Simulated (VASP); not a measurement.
Set up this calculation in VASP 6.6.1, as the native input.

| Property | Result |
| --- | --- |
| Task | single point |
| Functional | LDA |
| Potentials or basis | VASP PAW LDA potentials, release 64 (Ni, Al) |
| Cutoff | 520 eV |
| k mesh | 6 × 6 × 1 |
| Occupations | methfessel-paxton, width 0.1 eV |
| Spin | no spin polarisation |
| Dipole correction | yes |
| Further INCAR settings | ALGO = Normal; EDIFF = 1e-06; NBANDS = 98; NELMDL = -8 |

The structure of AlNi3 lies in POSCAR:

```
AlNi3
1.0
    4.9209947991      0.0000000285      0.0000000000
   -2.4604974243      4.2617064936      0.0000000000
    0.0000000000      0.0000000000     22.0359590482
Ni Al
15 5
Direct
    0.4995611402      0.5004388598      0.3202940360
    0.4995611402     -0.0008777197      0.3202940360
    0.0008777197      0.5004388598      0.3202940360
    0.1658171329      0.8341828671      0.4090528609
    0.1658171329      0.3316342658      0.4090528609
    0.6683657342      0.8341828671      0.4090528609
    0.8333333734      0.1666666266      0.4999995252
    0.8333333734      0.6666667467      0.4999995252
    0.3333332533      0.1666666266      0.4999995252
    0.5008494691      0.4991505309      0.5909462620
    0.5008494691      0.0016989382      0.5909462620
   -0.0016989382      0.4991505309      0.5909462620
    0.1671054995      0.8328945005      0.6797050859
    0.1671054995      0.3342109989      0.6797050859
    0.6657890011      0.8328945005      0.6797050859
    0.0000000000      0.0000000000      0.3157248275
    0.6666666667      0.3333333333      0.4094998610
    0.3333333333      0.6666666667      0.4999997248
    1.0000000000      0.0000000000      0.5904992067
    0.6666666667      0.3333333333      0.6842740981
```

The input as run:

INCAR

```
PREC = Accurate
ENCUT = 520
EDIFF = 1E-6
ISMEAR = 1
SIGMA = 0.1
LREAL = F
LASPH = T
NELM = 120
ALGO = Normal
ISIF = 2
LWAVE = F
LCHARG = F
LDIPOL = T
IDIPOL = 3
DIPOL = 0.5 0.5 0.500
GGA = CA
NBANDS = 98
GGA_COMPAT = F
NELMDL = -8
```

KPOINTS

```
regular mesh
0
Gamma
  6 6 1
```

Potentials or basis: VASP PAW LDA potentials, release 64 (Ni, Al).

Launch:

```sh
$ cat potpaw_LDA.64/Ni/POTCAR potpaw_LDA.64/Al/POTCAR > POTCAR
$ mpirun -np 1 vasp_std > vasp.out
```

Results of the run:

```
Largest force          : 0.030 eV/Å
Band gap on the k mesh : zero (an odd number of electrons rules out a gap without spin polarisation)
```

Run time: 20 min on 1 thread of Oxide Virtual Turin-like Processor, on a shared host, peak memory 0.52 GiB.
